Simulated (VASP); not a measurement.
# PtN2Cl4 (P4/mmm) in VASP: further runs, part 2 of 2

VASP 6.6.1.

### 3 Single point, PBE+D3(BJ) (Pd replaced by Pt, lengths x 0.997, strained)

INCAR reads:

```
PREC     = Accurate       # precision mode
ENCUT    = 600            # plane-wave cutoff, eV
EDIFF    = 1E-6           # SCF threshold, eV
ISMEAR   = 0              # smearing method
SIGMA    = 0.1            # smearing width, eV
LREAL    = False          # projectors in reciprocal space
LASPH    = True           # aspherical terms in the spheres
NELM     = 120            # most SCF steps
ALGO     = Normal         # electronic algorithm
ISIF     = 2              # what is computed and relaxed
LWAVE    = False          # write WAVECAR
LCHARG   = False          # write CHGCAR
GGA      = PE             # functional
IVDW     = 12             # dispersion correction
NBANDS   = 33             # bands
GGA_COMPAT= False
```

KPOINTS reads:

```
Automatic mesh
0
Gamma
  4 4 6
```

POSCAR reads:

```
PtN2Cl4
1.0
    7.0982671204      0.0000000000      0.0000000000
    0.0000000000      7.0982671204      0.0000000000
    0.0000000000      0.0000000000      3.6035319811
Pt N Cl
1 2 4
Direct
    0.0000000000      0.0000000000      0.0000000000
    0.0000000000      0.5000000000      0.5000000000
    0.5000000000      0.0000000000      0.5000000000
    0.2401022395      0.2401022395      0.0000000000
    0.7598977605      0.7598977605      0.0000000000
    0.2401022395      0.7598977605      0.0000000000
    0.7598977605      0.2401022395      0.0000000000
```

Potentials or basis: VASP PAW PBE potentials, release 64 (Pt, N, Cl).

Command:

```bash
$ cat potpaw_PBE.64/Pt/POTCAR potpaw_PBE.64/N/POTCAR potpaw_PBE.64/Cl/POTCAR > POTCAR
$ mpirun -np 1 vasp_std > vasp.out
```

OUTCAR:

```text
PREC = Accurate
   ENCUT = 600
   EDIFF = 1E-6
   ISMEAR = 0
   LREAL = False
   LASPH = True
   NELM = 120
   ISIF = 2
   GGA = PE
   IVDW = 12
 IVDW          = 12

 ion  position               nearest neighbor table
   1  0.000  0.000  0.000-   4 2.41   5 2.41   6 2.41   7 2.41
   2  0.000  0.500  0.500-
   3  0.500  0.000  0.500-
   4  0.240  0.240  0.000-   1 2.41
   5  0.760  0.760  0.000-   1 2.41
   6  0.240  0.760  0.000-   1 2.41
   7  0.760  0.240  0.000-   1 2.41

  LATTYP: Found a simple tetragonal cell.
 ALAT       =     7.0982671204
 C/A-ratio  =     0.5076636199

  Lattice vectors:

 A1 = (   7.0982671204,   0.0000000000,   0.0000000000)
 A2 = (   0.0000000000,   7.0982671204,   0.0000000000)
 A3 = (   0.0000000000,   0.0000000000,   3.6035319811)

Analysis of symmetry for initial positions (statically):
=====================================================================
 Subroutine PRICEL returns:
 Original cell was already a primitive cell.

 Routine SETGRP: Setting up the symmetry group for a
 simple tetragonal supercell.

 Subroutine GETGRP returns: Found 16 space group operations
 (whereof 16 operations were pure point group operations)
 out of a pool of 16 trial point group operations.

The static configuration has the point symmetry D_4h.

Analysis of symmetry for dynamics (positions and initial velocities):
=====================================================================
 Subroutine PRICEL returns:
 Original cell was already a primitive cell.

 Routine SETGRP: Setting up the symmetry group for a
 simple tetragonal supercell.

 Subroutine GETGRP returns: Found 16 space group operations
 (whereof 16 operations were pure point group operations)
 out of a pool of 16 trial point group operations.

[... 129 lines left out ...]
     AMIX_MAG =   1.60;   BMIX_MAG =  1.00
  volume/ion in A,a.u.               =      25.94       175.04
  Fermi-wavevector in a.u.,A,eV,Ry     =   1.050697  1.985530 15.020349  1.103965
  Thomas-Fermi vector in A             =   2.185711
   LORBIT       =      0    0 simple, 1 ext, 2 COOP (PROOUT), +10 PAW based schemes
   GGA     = PE    functional components
   LHFCALC =     F    Hartree Fock is set to
   AEXX    =    0.0000 exact exchange contribution
   IVDW    =    12    specifies the selected vdW correction
   LEPSILON=     F    determine dielectric tensor
   LRPA    =     F    only Hartree local field effects (RPA)
 non-spin polarized calculation
 Gauss-broadening in eV      SIGMA  =   0.10
  energy-cutoff  :      600.00
  volume of cell :      181.57
 maximum number of plane-waves:      6092
 NGX is ok and might be reduce to    60

 number of electron      48.0000003 magnetization

 Free energy of the ion-electron system (eV)
  ---------------------------------------------------
  ext. energy  EPLUGINS =         0.00000000
  ---------------------------------------------------
  free energy    TOTEN  =       -17.26221869 eV

  energy without entropy =      -17.20378106  energy(sigma->0) =      -17.23299987

 E-fermi :  -0.2430     XC(G=0):  -8.0939

 val. band max:       -0.2509573004   @ k =   0.5000   0.0000   0.0000
 cond. band min:      -0.2240710820   @ k =   0.2500   0.2500   0.1667
 fundamental gap:      0.0268862184
 Fermi energy:        -0.2430490128

 k-point     1 :       0.0000    0.0000    0.0000
  band No.  band energies     occupation
      1     -15.1330      2.00000
      2     -14.6088      2.00000
      3     -14.6088      2.00000
      4     -14.5364      2.00000
      5     -12.2391      2.00000
      6     -12.0106      2.00000
[... 853 lines left out ...]
     32       8.4124      0.00000
     33      10.1736      0.00000

------------------------ aborting loop because EDIFF is reached ----------------------------------------

 Edisp (eV)   -1.16757

 E8    (eV) :    -0.4143

  FORCE on cell =-STRESS in cart. coord.  units (eV):
  Direction    XX          YY          ZZ          XY          YZ          ZX
  --------------------------------------------------------------------------------------
  -------------------------------------------------------------------------------------
  Total     -13.28716   -13.28716    -6.24270     0.00000    -0.00000     0.00000
  in kB    -117.24912  -117.24912   -55.08710     0.00000    -0.00000     0.00000
  external pressure =      -96.53 kB  Pullay stress =        0.00 kB

 VOLUME and BASIS-vectors are now :
 -----------------------------------------------------------------------------
  energy-cutoff  :      600.00
  volume of cell :      181.57
      direct lattice vectors                 reciprocal lattice vectors
     7.098267120  0.000000000  0.000000000     0.140879455  0.000000000  0.000000000
     0.000000000  7.098267120  0.000000000     0.000000000  0.140879455  0.000000000
     0.000000000  0.000000000  3.603531981     0.000000000  0.000000000  0.277505515

 POSITION                                       TOTAL-FORCE (eV/Angst)
 -----------------------------------------------------------------------------------
      0.00000      0.00000      0.00000         0.000000      0.000000     -0.000000
      0.00000      3.54913      1.80177         0.000000      0.000000     -0.000000
      3.54913      0.00000      1.80177         0.000000      0.000000     -0.000000
      1.70431      1.70431      0.00000        -1.070900     -1.070900      0.000000
      5.39396      5.39396      0.00000         1.070900      1.070900     -0.000000
      1.70431      5.39396      0.00000        -1.070900      1.070900      0.000000
      5.39396      1.70431      0.00000         1.070900     -1.070900     -0.000000
 -----------------------------------------------------------------------------------
    total drift:                                0.000000      0.000000      0.000000

  FREE ENERGIE OF THE ION-ELECTRON SYSTEM (eV)
  ---------------------------------------------------
  free  energy   TOTEN  =       -18.4297864892 eV

  energy  without entropy=      -18.3713488627  energy(sigma->0) =      -18.40056768
```

stdout:

```text
POSCAR found type information on POSCAR PtN Cl
 POSCAR found :  3 types and       7 ions
 scaLAPACK will be used
 LDA part: xc-table for (Slater+PW92), standard interpolation
 POSCAR, INCAR and KPOINTS ok, starting setup
 FFT: planning ... GRIDC
 FFT: planning ... GRID_SOFT
 FFT: planning ... GRID
 WAVECAR not read
 entering main loop
```

Run time: 4.1 min. Hardware: 1 thread of Intel Xeon 8481C, shared host; peak memory 0.42 GiB.

What came out:

```
Free energy                : -18.4298 eV
Pressure                   : -9.7 GPa
Largest force              : 1.514 eV/Å
Band gap on the k mesh     : zero (bands 24 and 25 overlap by 0.28 eV)
Dispersion energy per atom : -0.167 eV
```

Forces in eV/Å, atoms in the order of the input:
```
Pt   0.000  0.000  0.000
N    0.000  0.000  0.000
N    0.000  0.000  0.000
Cl  -1.071 -1.071  0.000
Cl   1.071  1.071  0.000
Cl  -1.071  1.071  0.000
Cl   1.071 -1.071  0.000
```

Levels at points of the mesh, in eV from the Fermi level:
| k point | band 20 | band 21 | band 22 | band 23 | band 24 | band 25 | band 26 | band 27 | band 28 | band 29 |
| --- | --- | --- | --- | --- | --- | --- | --- | --- | --- | --- |
| (0.00, 0.00, 0.00) | -0.91 | -0.42 | -0.42 | -0.25 | -0.25 | -0.05 | 0.35 | 0.48 | 0.48 | 1.73 |
| (0.50, 0.00, 0.00) | -1.05 | -0.49 | -0.21 | -0.01 | 0.17 | 0.18 | 0.20 | 0.20 | 0.28 | 1.48 |
| (0.50, 0.50, 0.00) | -1.13 | -0.47 | -0.47 | -0.37 | -0.34 | 0.30 | 0.30 | 0.51 | 0.68 | 1.10 |
| (0.00, 0.00, 0.50) | -1.19 | -1.05 | -0.77 | -0.39 | -0.39 | -0.08 | 0.42 | 0.42 | 0.70 | 1.80 |
| (0.50, 0.00, 0.50) | -1.20 | -0.96 | -0.05 | -0.05 | -0.02 | 0.04 | 0.08 | 0.10 | 0.30 | 1.57 |
| (0.50, 0.50, 0.50) | -0.87 | -0.52 | -0.46 | -0.39 | -0.01 | 0.15 | 0.15 | 0.28 | 0.33 | 1.24 |

Caveat: the cell differs from its parent crystal (Pd replaced by Pt, lengths x 0.997, strained); the stress differs along the axes, from -12 to -6 GPa; spin-orbit coupling is left out, which moves the levels of the heavy elements; forces of over 1 eV/Å act on the atoms, so gaps and moduli don't describe the material at rest.

The gap in the log of VASP goes by the Fermi energy; the results here count the filled bands.